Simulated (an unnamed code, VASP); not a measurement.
CdInS3O4: VASP beside the unnamed code

The input INCAR:

```
  ALGO = Normal
  EDIFF = 1E-6
  EDIFFG = -0.01
  ENCUT = 600
  GGA = PE
  IBRION = 2
  ISIF = 3
  ISMEAR = 0
  LASPH = T
  LCHARG = F
  LREAL = F
  LWAVE = F
  NELM = 100
  NSW = 100
  PREC = Accurate
  SIGMA = 0.1
```

Contents of KPOINTS:

```
k-points
0
Gamma
  8 8 8
```

POSCAR

```
CdInS3O4
1.0
    5.5863515300      0.0000000000      0.0000000000
    0.0000000000      5.5863515300      0.0000000000
    0.0000000000      0.0000000000      5.5863515300
Cd In S O
1 1 3 4
Direct
    0.0000000000      0.0000000000      0.0000000000
    0.5000000000      0.5000000000      0.5000000000
    0.0000000000      0.5000000000      0.0000000000
    0.0000000000      0.0000000000      0.5000000000
    0.5000000000      0.0000000000      0.0000000000
    0.2247910100      0.2247910100      0.2247910100
    0.7752089900      0.7752089900      0.2247910100
    0.2247910100      0.7752089900      0.7752089900
    0.7752089900      0.2247910100      0.7752089900
```

Input for the unnamed code:

```yaml
crystal:
  lattice:
    - [5.58635153, 0.0, 0.0]
    - [0.0, 5.58635153, 0.0]
    - [0.0, 0.0, 5.58635153]
  atoms:
    - { symbol: Cd, position: [0.0, 0.0, 0.0] }
    - { symbol: In, position: [0.5, 0.5, 0.5] }
    - { symbol: S, position: [0.0, 0.5, 0.0] }
    - { symbol: S, position: [0.0, 0.0, 0.5] }
    - { symbol: S, position: [0.5, 0.0, 0.0] }
    - { symbol: O, position: [0.22479101, 0.22479101, 0.22479101] }
    - { symbol: O, position: [0.77520899, 0.77520899, 0.22479101] }
    - { symbol: O, position: [0.22479101, 0.77520899, 0.77520899] }
    - { symbol: O, position: [0.77520899, 0.22479101, 0.77520899] }
basis:
  ecutwfc: 420
kpoints:
  mp_grid: { grid: [8, 8, 8] }
hamiltonian:
  xc: pbe
scf:
  occupations: { method: gaussian, width: 0.1 }
output:
  forces: true
  stress: true
  eigenvalues: true
relax:
  adjacent_minimum: "off"
  f_tol: 0.01
  max_steps: 80
  cell: { stress_tol: 0.05 }
```

Change from the starting cell: species swapped into the KTiCu3Se4 type (P-43m, No. 215).

Alike in both runs: task relaxation of cell and atoms; functional PBE; k mesh 8 × 8 × 8; occupations gaussian, width 0.1 eV; no spin polarisation.

```csv
,VASP,unnamed code
version,VASP 6.6.1,unnamed code
potentials or method,"VASP PAW PBE potentials, release 64 (Cd, In_d, S, O)","scalar-relativistic, plane waves, PAW"
plane-wave cutoff (eV),600,420
valence electrons in the cell,67,75
```

```tsv
	VASP	unnamed code	unnamed code less VASP
gap on the k mesh at the Fermi level, each at its own relaxed structure (eV)	none	none	-
relaxed volume (Å³/atom)	17.33	20.48	+3.144
relaxed length of the cell vector where the two differ most in proportion (Å)	5.383	5.691	+0.3076
```

A gap of «none» marks a metal or a gap that the smearing closes. One of these differences is far larger than is usual between the two programs; its cause wasn't traced. VASP's potentials hold 67 valence electrons a cell and the unnamed code's 75, so a difference there can come from the potentials and not from the codes.

How long it took:

|  | VASP | unnamed code |
| --- | --- | --- |
| wall time | not given | 6.6 min |
| run on | 1 core | 1 thread |
| processor | Intel Xeon 6975P-C (Granite Rapids) | Arm Neoverse V1 |
| launch command | `mpirun -np 1 vasp_std > vasp.out` | `dft run input.yaml --threads 1 --pin off --max-ram 2560MiB --backend cpu --events-out ev --progress --plain --runs-dir out` |

Each time is that of a single run on a host shared with other jobs, which can slow it. The unnamed code's time covers its whole relaxation, of 11 steps. The unnamed code was a development build.
